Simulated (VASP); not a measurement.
# GaP in VASP: notebook

The runs below take GaP through single point, with LDA.

Everything below comes from runs of VASP 6.6.1. Logs are shortened: lines on timing, memory, paths and dates and some standing lists are left out, and cuts for length are marked.

### 1 The cell of the first run

The cell holds a slab with vacuum, 2 atoms: a = 3.832 Å, b = 3.832 Å, c = 28.000 Å, α = 90.00°, β = 90.00°, γ = 120.00°.

### 2 Single point, LDA

Input file INCAR:

```
SYSTEM = GaP
PREC = Accurate ; ENCUT = 400
EDIFF = 1E-6 ; ISMEAR = 0
SIGMA = 0.02 ; LREAL = .False.
LASPH = .True. ; NELM = 120
ALGO = Normal ; ISIF = 2
LWAVE = .False. ; LCHARG = .True.
LDIPOL = .True. ; IDIPOL = 3
DIPOL = 0.5 0.5 0.500 ; LELF = .True.
LVHAR = .True. ; LVACPOTAV = .True.
NBANDS = 16 ; GGA_COMPAT = .False.
NELMDL = -8
```

Input file KPOINTS:

```
Automatic mesh
0
Gamma
  9 9 1
  0 0 0
```

Input file POSCAR:

```
GaP
1.0
    3.8320000000      0.0000000000      0.0000000000
   -1.9160000000      3.3186093473      0.0000000000
    0.0000000000      0.0000000000     28.0000000000
Ga P
1 1
Direct
    0.3333333333      0.6666666667      0.5025535714
    0.6666666667      0.3333333333      0.4974464286
```

Potentials or basis: VASP PAW LDA potentials, release 64 (Ga_d, P).

Command:

```console
$ cat potpaw_LDA.64/Ga_d/POTCAR potpaw_LDA.64/P/POTCAR > POTCAR
$ mpirun -np 1 vasp_std > vasp.out
```

OUTCAR:

```text
SYSTEM = GaP
   PREC = Accurate
   ENCUT = 400
   EDIFF = 1E-6
   ISMEAR = 0
   LREAL = .False.
   LASPH = .True.
   NELM = 120
   ISIF = 2
   NELMDL = -8

 ion  position               nearest neighbor table
   1  0.333  0.667  0.503-   2 2.22   2 2.22   2 2.22
   2  0.667  0.333  0.497-   1 2.22   1 2.22   1 2.22

  LATTYP: Found a hexagonal cell.
 ALAT       =     3.8320000000
 C/A-ratio  =     7.3068893528

  Lattice vectors:

 A1 = (   3.8320000000,   0.0000000000,   0.0000000000)
 A2 = (  -1.9160000000,   3.3186093473,   0.0000000000)
 A3 = (   0.0000000000,   0.0000000000,  28.0000000000)

Analysis of symmetry for initial positions (statically):
=====================================================================
 Subroutine PRICEL returns:
 Original cell was already a primitive cell.

 Routine SETGRP: Setting up the symmetry group for a
 hexagonal supercell.

 Subroutine GETGRP returns: Found  6 space group operations
 (whereof  6 operations were pure point group operations)
 out of a pool of 24 trial point group operations.

The static configuration has the point symmetry C_3v.

Analysis of symmetry for dynamics (positions and initial velocities):
=====================================================================
 Subroutine PRICEL returns:
 Original cell was already a primitive cell.

 Routine SETGRP: Setting up the symmetry group for a
 hexagonal supercell.

 Subroutine GETGRP returns: Found  6 space group operations
 (whereof  6 operations were pure point group operations)
 out of a pool of 24 trial point group operations.

The dynamic configuration has the point symmetry C_3v.

 Subroutine INISYM returns: Found  6 space group operations
 (whereof  6 operations are pure point group operations),
 and found     1 'primitive' translations

----------------------------------------------------------------------------------------

                                     Primitive cell

  volume of cell :     356.0735

  direct lattice vectors                    reciprocal lattice vectors
     3.832000000  0.000000000  0.000000000     0.260960334  0.150665519  0.000000000
    -1.916000000  3.318609347  0.000000000     0.000000000  0.301331038  0.000000000
     0.000000000  0.000000000 28.000000000     0.000000000  0.000000000  0.035714286

  length of vectors
     3.832000000  3.832000000 28.000000000     0.301331038  0.301331038  0.035714286

[... 70 lines left out ...]
   NSW    =      0    number of steps for IOM
   IBRION =     -1    ionic relax: 0-MD 1-quasi-New 2-CG
   NFREE  =      0    steps in history (QN), initial steepest desc. (CG)
   ISIF   =      2    stress and relaxation
   ISYM   =      2    0-nonsym 1-usesym 2-fastsym
   POTIM  = 0.5000    time-step for ionic-motion
   TEBEG  =    0.0;   TEEND  =   0.0 temperature during run
   PSTRESS=    0.0 pullay stress
   NELECT =      18.0000    total number of electrons
   NUPDOWN=      -1.0000    fix difference up-down
   EMIN   =  10.00;   EMAX   =-10.00  energy-range for DOS
   EFERMI =   0.00;   METHOD = LEGACY
   ISMEAR =     0;   SIGMA  =   0.02  broadening in eV -4-tet -1-fermi 0-gaus
   EFERMI_NEDOS =   21; number of points for ismear=-14 and -15
   IALGO  =     38    algorithm
   IMIX   =      4    mixing-type and parameters
     AMIX     =   0.40;   BMIX     =  1.00
     AMIX_MAG =   1.60;   BMIX_MAG =  1.00
  volume/ion in A,a.u.               =     178.04      1201.45
  Fermi-wavevector in a.u.,A,eV,Ry     =   0.605321  1.143891  4.985359  0.366414
  Thomas-Fermi vector in A             =   1.659002
   LORBIT       =      0    0 simple, 1 ext, 2 COOP (PROOUT), +10 PAW based schemes
   GGA     = CA    functional components
   LHFCALC =     F    Hartree Fock is set to
   AEXX    =    0.0000 exact exchange contribution
   IVDW    =     0    specifies the selected vdW correction
   LEPSILON=     F    determine dielectric tensor
   LRPA    =     F    only Hartree local field effects (RPA)
 non-spin polarized calculation
 Gauss-broadening in eV      SIGMA  =   0.02
  energy-cutoff  :      400.00
  volume of cell :      356.07
 maximum number of plane-waves:      6523
 NGX is ok and might be reduce to    28
   NGX = 13   NGY = 13   NGZ = 91

 dipolmoment           0.000000      0.000000      0.000001 electrons x Angstroem

 number of electron      18.0000007 magnetization

 dipolmoment           0.000000      0.000000     -0.019673 electrons x Angstroem

 Free energy of the ion-electron system (eV)
  ---------------------------------------------------
  ext. energy  EPLUGINS =         0.00000000
  ---------------------------------------------------
  free energy    TOTEN  =        -9.30317145 eV

  energy without entropy =       -9.30317145  energy(sigma->0) =       -9.30317145

 E-fermi :  -4.3241     XC(G=0):  -1.6242

 val. band max:       -4.4351091688   @ k =   0.3333   0.3333   0.0000
 cond. band min:      -2.7662443507   @ k =   0.0000   0.0000   0.0000
 fundamental gap:      1.6688648181
 Fermi energy:        -4.3240982125

 k-point     1 :       0.0000    0.0000    0.0000
  band No.  band energies     occupation
      1     -19.3644      2.00000
      2     -19.2369      2.00000
      3     -19.2369      2.00000
      4     -19.1303      2.00000
      5     -19.1303      2.00000
      6     -15.8430      2.00000
[... 205 lines left out ...]
      3     -19.1795      2.00000
      4     -19.1494      2.00000
      5     -19.1411      2.00000
      6     -13.6301      2.00000
[... 8 lines left out ...]
     15       4.0954      0.00000
     16       4.4454      0.00000

------------------------ aborting loop because EDIFF is reached ----------------------------------------

  FORCE on cell =-STRESS in cart. coord.  units (eV):
  Direction    XX          YY          ZZ          XY          YZ          ZX
  --------------------------------------------------------------------------------------
  -------------------------------------------------------------------------------------
  Total        0.2362456      0.2362456     -0.0465160      0.0000000      0.0000000      0.0000000
  in kB        1.0630036      1.0630036     -0.2093020      0.0000000      0.0000000      0.0000000
  external PRESSURE =       0.6389017 kB  Pullay stress =       0.0000000 kB

 VOLUME and BASIS-vectors are now :
 -----------------------------------------------------------------------------
  energy-cutoff  :      400.00
  volume of cell :      356.07
      direct lattice vectors                 reciprocal lattice vectors
     3.832000000  0.000000000  0.000000000     0.260960334  0.150665519  0.000000000
    -1.916000000  3.318609347  0.000000000     0.000000000  0.301331038  0.000000000
     0.000000000  0.000000000 28.000000000     0.000000000  0.000000000  0.035714286

 POSITION                                       TOTAL-FORCE (eV/Angst)
 -----------------------------------------------------------------------------------
     -0.00000      2.21241     14.07150        -0.000000     -0.000000      0.068148
      1.91600      1.10620     13.92850         0.000000      0.000000     -0.068148
 -----------------------------------------------------------------------------------
    total drift:                                0.000000     -0.000001      0.000254

  FREE ENERGIE OF THE ION-ELECTRON SYSTEM (eV)
  ---------------------------------------------------
  free  energy   TOTEN  =        -9.3031714458 eV

  energy  without entropy=       -9.3031714458  energy(sigma->0) =       -9.30317145

 vacuum level on the upper side and lower side of the slab         0.971         1.251
```

It took 2.1 min on 1 thread of Intel Xeon 8481C, shared host; peak memory 0.31 GiB.

Results:

- Free energy: -9.3032 eV
- Largest force: 0.068 eV/Å
- Band gap on the k mesh: 1.67 eV (least direct gap 2.24 eV)

Forces on the atoms (eV/Å):
```
Ga   0.000  0.000  0.068
P    0.000  0.000 -0.068
```

Levels at points of the mesh, in eV from the valence-band top:
| k point | band 5 | band 6 | band 7 | band 8 | band 9 | band 10 | band 11 | band 12 | band 13 | band 14 |
| --- | --- | --- | --- | --- | --- | --- | --- | --- | --- | --- |
| (0.00, 0.00, 0.00) | -14.70 | -11.41 | -2.39 | -0.71 | -0.71 | 1.67 | 4.18 | 4.64 | 4.64 | 5.24 |

### 3 Single point, LDA

This run uses another cell than the first one.

Input file INCAR:

```
PREC = Accurate ; ENCUT = 400
EDIFF = 1E-6 ; ISMEAR = 0
SIGMA = 0.02 ; LREAL = False
LASPH = True ; NELM = 120
ALGO = Normal ; ISIF = 2
LWAVE = False ; LCHARG = True
LDIPOL = True ; IDIPOL = 3
DIPOL = 0.5 0.5 0.500 ; LELF = True
LVHAR = True ; LVACPOTAV = True
NBANDS = 16 ; GGA_COMPAT = False
NELMDL = -8
```

Input file KPOINTS:

```
Automatic mesh
0
Gamma
  9 9 1
```

Input file POSCAR:

```
GaP
1.0
    3.9300000000      0.0000000000      0.0000000000
   -1.9650000000      3.4034798369      0.0000000000
    0.0000000000      0.0000000000     28.0000000000
Ga P
1 1
Direct
    0.3333333333      0.6666666667      0.5101964286
    0.6666666667      0.3333333333      0.4898035714
```

Potentials or basis: VASP PAW LDA potentials, release 64 (Ga_d, P).

Command:

```console
$ cat potpaw_LDA.64/Ga_d/POTCAR potpaw_LDA.64/P/POTCAR > POTCAR
$ mpirun -np 1 vasp_std > vasp.out
```

OUTCAR:

```text
PREC = Accurate
   ENCUT = 400
   EDIFF = 1E-6
   ISMEAR = 0
   LREAL = False
   LASPH = True
   NELM = 120
   ISIF = 2
   NELMDL = -8

 ion  position               nearest neighbor table
   1  0.333  0.667  0.510-   2 2.34   2 2.34   2 2.34
   2  0.667  0.333  0.490-   1 2.34   1 2.34   1 2.34

  LATTYP: Found a hexagonal cell.
 ALAT       =     3.9300000000
 C/A-ratio  =     7.1246819338

  Lattice vectors:

 A1 = (   3.9300000000,   0.0000000000,   0.0000000000)
 A2 = (  -1.9650000000,   3.4034798369,   0.0000000000)
 A3 = (   0.0000000000,   0.0000000000,  28.0000000000)

Analysis of symmetry for initial positions (statically):
=====================================================================
 Subroutine PRICEL returns:
 Original cell was already a primitive cell.

 Routine SETGRP: Setting up the symmetry group for a
 hexagonal supercell.

 Subroutine GETGRP returns: Found  6 space group operations
 (whereof  6 operations were pure point group operations)
 out of a pool of 24 trial point group operations.

The static configuration has the point symmetry C_3v.

[... 151 lines left out ...]

 E-fermi :  -4.4265     XC(G=0):  -1.6254

 val. band max:       -4.5391236595   @ k =   0.3333   0.3333   0.0000
 cond. band min:      -2.9206757347   @ k =   0.0000   0.0000   0.0000
 fundamental gap:      1.6184479248
 Fermi energy:        -4.4265330068

 k-point     1 :       0.0000    0.0000    0.0000
  band No.  band energies     occupation
      1     -18.9712      2.00000
      2     -18.8740      2.00000
      3     -18.8740      2.00000
      4     -18.8100      2.00000
      5     -18.8100      2.00000
      6     -15.1970      2.00000
[... 205 lines left out ...]
      3     -18.8727      2.00000
      4     -18.8172      2.00000
      5     -18.7840      2.00000
      6     -13.2190      2.00000
[... 8 lines left out ...]
     15       3.8127      0.00000
     16       3.8406      0.00000

------------------------ aborting loop because EDIFF is reached ----------------------------------------

  FORCE on cell =-STRESS in cart. coord.  units (eV):
  Direction    XX          YY          ZZ          XY          YZ          ZX
  --------------------------------------------------------------------------------------
  -------------------------------------------------------------------------------------
  Total       -2.4864860     -2.4864860     -0.4167284      0.0000000      0.0000000      0.0000000
  in kB      -10.6370903    -10.6370903     -1.7827478      0.0000000      0.0000000      0.0000000
  external PRESSURE =      -7.6856428 kB  Pullay stress =       0.0000000 kB

 VOLUME and BASIS-vectors are now :
 -----------------------------------------------------------------------------
  energy-cutoff  :      400.00
  volume of cell :      374.52
      direct lattice vectors                 reciprocal lattice vectors
     3.930000000  0.000000000  0.000000000     0.254452926  0.146908465  0.000000000
    -1.965000000  3.403479837  0.000000000     0.000000000  0.293816931  0.000000000
     0.000000000  0.000000000 28.000000000     0.000000000  0.000000000  0.035714286

 POSITION                                       TOTAL-FORCE (eV/Angst)
 -----------------------------------------------------------------------------------
     -0.00000      2.26899     14.28550         0.000000     -0.000000     -0.635020
      1.96500      1.13449     13.71450        -0.000000      0.000000      0.635020
 -----------------------------------------------------------------------------------
    total drift:                               -0.000001      0.000000      0.000600

  FREE ENERGIE OF THE ION-ELECTRON SYSTEM (eV)
  ---------------------------------------------------
  free  energy   TOTEN  =        -9.1822638562 eV

  energy  without entropy=       -9.1822638562  energy(sigma->0) =       -9.18226386

 vacuum level on the upper side and lower side of the slab         0.554         1.530
```

OSZICAR:

```text
N       E                     dE             d eps       ncg     rms          rms(c)
DAV:   1     0.687887049781E+02    0.68789E+02   -0.63550E+03   472   0.649E+02
DAV:   2    -0.227180227502E+01   -0.71061E+02   -0.69014E+02   488   0.155E+02
DAV:   3    -0.936688455513E+01   -0.70951E+01   -0.70481E+01   512   0.498E+01
[... 18 lines left out ...]
DAV:  22    -0.918224084269E+01   -0.16216E-04   -0.44073E-07   352   0.215E-03    0.157E-03
DAV:  23    -0.918225798341E+01   -0.17141E-04   -0.12743E-06   344   0.356E-03    0.119E-03
DAV:  24    -0.918226145887E+01   -0.34755E-05   -0.94814E-08   376   0.164E-03    0.889E-04
DAV:  25    -0.918226319793E+01   -0.17391E-05   -0.53672E-08   328   0.117E-03    0.312E-04
DAV:  26    -0.918226385624E+01   -0.65830E-06   -0.99366E-09   376   0.792E-04
   1 F= -.91822639E+01 E0= -.91822639E+01  d E =-.480282E-17
```

stdout:

```text
POSCAR found type information on POSCAR GaP
 POSCAR found :  2 types and       2 ions
 scaLAPACK will be used
 LDA part: xc-table for (Slater(with rela. corr.)+CA(PZ))
 , standard interpolation
 POSCAR, INCAR and KPOINTS ok, starting setup
 FFT: planning ... GRIDC
 FFT: planning ... GRID_SOFT
 FFT: planning ... GRID
 WAVECAR not read
 entering main loop
 -----------------------------------------------------------------------------
|                                                                             |
|           W    W    AA    RRRRR   N    N  II  N    N   GGGG   !!!           |
|           W    W   A  A   R    R  NN   N  II  NN   N  G    G  !!!           |
|           W    W  A    A  R    R  N N  N  II  N N  N  G       !!!           |
|           W WW W  AAAAAA  RRRRR   N  N N  II  N  N N  G  GGG   !            |
|           WW  WW  A    A  R   R   N   NN  II  N   NN  G    G                |
|           W    W  A    A  R    R  N    N  II  N    N   GGGG   !!!           |
|                                                                             |
|     Did not find any points to average over, which means that no vacuum     |
|     field-free region was found. Please increase the size of  your cell     |
|     in the dimension of the dipole correction to obtain accurate            |
|     workfunction values.                                                    |
|                                                                             |
 -----------------------------------------------------------------------------
```

Wall time 1.8 min (1 thread of Intel Xeon (Emerald Rapids), shared host); peak memory 0.31 GiB.

What came out:

```yaml
Free_energy: -9.1823 eV
Largest_force: 0.635 eV/Å
Band_gap_on_the_k_mesh: 1.62 eV (least direct gap 1.78 eV)
```

Forces in eV/Å, atoms in the order of the input:
```
Ga   0.000  0.000 -0.635
P    0.000  0.000  0.635
```

### 4 Single point, LDA

This run uses another cell than the first one.

Input file INCAR:

```
ALGO     = Normal         # electronic algorithm
DIPOL    = 0.5 0.5 0.500
EDIFF    = 1E-6           # SCF threshold, eV
ENCUT    = 400            # plane-wave cutoff, eV
GGA      = CA             # functional
GGA_COMPAT= F            
IDIPOL   = 3            
ISIF     = 2              # what is computed and relaxed
ISMEAR   = 0              # smearing method
LASPH    = T              # aspherical terms in the spheres
LCHARG   = F              # write CHGCAR
LDIPOL   = T            
LREAL    = F              # projectors in reciprocal space
LWAVE    = F              # write WAVECAR
NBANDS   = 16             # bands
NELM     = 120            # most SCF steps
NELMDL   = -8           
PREC     = Accurate       # precision mode
SIGMA    = 0.02           # smearing width, eV
```

Input file KPOINTS:

```
k-points
0
Gamma
  9 9 1
```

Input file POSCAR:

```
GaP
1.0
    3.6840000000      0.0000000000      0.0000000000
   -1.8420000000      3.1904375875      0.0000000000
    0.0000000000      0.0000000000     28.0000000000
Ga P
1 1
Direct
    0.3333333333      0.6666666667      0.5076607143
    0.6666666667      0.3333333333      0.4923392857
```

Command:

```console
$ cat potpaw_LDA.64/Ga_d/POTCAR potpaw_LDA.64/P/POTCAR > POTCAR
$ mpirun -np 1 vasp_std > vasp.out
```

Run time: 98 s. Hardware: 1 thread of Intel Xeon (Emerald Rapids), shared host; peak memory 0.27 GiB.

It converged, with:

- Free energy: -9.1970 eV
- Largest force: 0.191 eV/Å
- Band gap on the k mesh: 2.13 eV

Forces in eV/Å, atoms in the order of the input:
```
Ga   0.000  0.000  0.191
P    0.000  0.000 -0.191
```

Levels at points of the mesh, in eV from the valence-band top:
| k point | band 6 | band 7 | band 8 | band 9 | band 10 | band 11 | band 12 | band 13 |
| --- | --- | --- | --- | --- | --- | --- | --- | --- |
| (0.00, 0.00, 0.00) | -11.55 | -2.73 | -0.09 | -0.09 | 2.84 | 3.86 | 5.18 | 5.24 |

### 5 Single point, LDA

This run uses another cell than the first one.

Input file INCAR:

```
SYSTEM = GaP
PREC     = Accurate       ! precision mode
ENCUT    = 400            ! plane-wave cutoff, eV
EDIFF    = 1E-6           ! SCF threshold, eV
ISMEAR   = 0              ! smearing method
SIGMA    = 0.02           ! smearing width, eV
LREAL    = .FALSE.        ! projectors in reciprocal space
LASPH    = .TRUE.         ! aspherical terms in the spheres
NELM     = 120            ! most SCF steps
ALGO     = Normal         ! electronic algorithm
ISIF     = 2              ! what is computed and relaxed
LWAVE    = .FALSE.        ! write WAVECAR
LCHARG   = .FALSE.        ! write CHGCAR
LDIPOL   = .TRUE.       
IDIPOL   = 3            
DIPOL    = 0.5 0.5 0.500
GGA      = CA             ! functional
NBANDS   = 16             ! bands
GGA_COMPAT= .FALSE.      
NELMDL   = -8
```

Input file KPOINTS:

```
Automatic mesh
0
G
  9 9 1
  0 0 0
```

Input file POSCAR:

```
GaP
1.0
    3.7830000000      0.0000000000      0.0000000000
   -1.8915000000      3.2761741025      0.0000000000
    0.0000000000      0.0000000000     28.0000000000
Ga P
1 1
Direct
    0.3333333333      0.6666666667      0.5178571429
    0.6666666667      0.3333333333      0.4821428571
```

Command:

```console
$ cat potpaw_LDA.64/Ga_d/POTCAR potpaw_LDA.64/P/POTCAR > POTCAR
$ mpirun -np 1 vasp_std > vasp.out
```

Wall time 2.6 min (1 thread of Intel Xeon 8481C, shared host); peak memory 0.3 GiB.

It converged, with:

| Quantity | Value |
| --- | --- |
| Free energy | -8.6929 eV |
| Largest force | 2.429 eV/Å |
| Band gap on the k mesh | 0.30 eV (least direct gap 0.83 eV) |

Forces in eV/Å, atoms in the order of the input:
```
Ga   0.000  0.000 -2.429
P    0.000  0.000  2.429
```

Levels at points of the mesh, in eV from the valence-band top:
| k point | band 7 | band 8 | band 9 | band 10 | band 11 | band 12 |
| --- | --- | --- | --- | --- | --- | --- |
| (0.00, 0.00, 0.00) | -4.15 | 0.00 | 0.00 | 0.83 | 2.71 | 3.63 |

Caveat: semilocal functionals underestimate gaps, and a narrow one can read as zero.

### 6 Summary

```csv
cell,gap on the mesh (eV),largest force (eV/Å)
"a = 3.832, b = 3.832, c = 28.000 Å, angles 90.0, 90.0, 120.0°, 2 atoms, atomic positions A",1.67,0.07
"a = 3.930, b = 3.930, c = 28.000 Å, angles 90.0, 90.0, 120.0°, 2 atoms, atomic positions B",1.62,0.64
"a = 3.684, b = 3.684, c = 28.000 Å, angles 90.0, 90.0, 120.0°, 2 atoms, atomic positions C",2.13,0.19
"a = 3.783, b = 3.783, c = 28.000 Å, angles 90.0, 90.0, 120.0°, 2 atoms, atomic positions D",0.30,2.43
```

Alike in all rows: task single point; level LDA; potentials or basis VASP PAW LDA potentials, release 64 (Ga_d, P); no spin polarisation; k mesh 9 × 9 × 1; cutoff (eV) 400; smearing gaussian 0.02 eV.

Caveats: semilocal functionals underestimate gaps, and a narrow one can read as zero (at least some runs).

Absolute energies hang on the potentials; compare differences alone.
